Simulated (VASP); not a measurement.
Write the native input for VASP 6.6.1 that does the following.

```
Task                   : single point
Functional             : PBE
Potentials or basis    : VASP PAW PBE potentials, release 64 (Nb_sv, Se, I)
Cutoff                 : 500 eV
k mesh                 : 5 × 5 × 5
Occupations            : gaussian, width 0.15 eV
Spin                   : no spin polarisation
Dipole correction      : no
Further INCAR settings : ALGO = Normal; EDIFF = 1e-06; NBANDS = 24
```

The structure of NbSe2I lies in POSCAR:

```
NbSe2I
1.0
   -2.0668061280      2.0668061280      7.1906174559
    2.0668061280     -2.0668061280      7.1906174559
    2.0668061280      2.0668061280     -7.1906174559
Nb Se I
1 2 1
Direct
    0.2500000000      0.7500000000      0.5000000000
    0.3433667523      0.3433667523      0.0000000000
    0.6566332477      0.6566332477      0.0000000000
    0.0000000000      0.0000000000      0.0000000000
```

The cell was generated, and may not be a known phase.

The input as run:

INCAR

```
SYSTEM = NbSe2I
ALGO = Normal
EDIFF = 1E-6
ENCUT = 500
GGA = PE
GGA_COMPAT = .False.
ISIF = 2
ISMEAR = 0
LASPH = .True.
LCHARG = .False.
LREAL = .False.
LWAVE = .False.
NBANDS = 24
NELM = 120
PREC = Accurate
SIGMA = 0.15
```

KPOINTS

```
k-points
0
Gamma
  5 5 5
  0 0 0
```

Potentials or basis: VASP PAW PBE potentials, release 64 (Nb_sv, Se, I).

Launch:

```console
$ cat potpaw_PBE.64/Nb_sv/POTCAR potpaw_PBE.64/Se/POTCAR potpaw_PBE.64/I/POTCAR > POTCAR
$ mpirun -np 1 vasp_std > vasp.out
```

Results of the run:

* Pressure: 0.1 GPa
* Largest force: 0.063 eV/Å
* Band gap on the k mesh: zero (bands 16 and 17 overlap by 0.36 eV)

Caveat: spin-orbit coupling is left out, which moves the levels of the heavy elements.

It took 2.7 min on 1 thread of Intel Xeon 8481C, with other jobs on the host, peak memory 0.49 GiB.
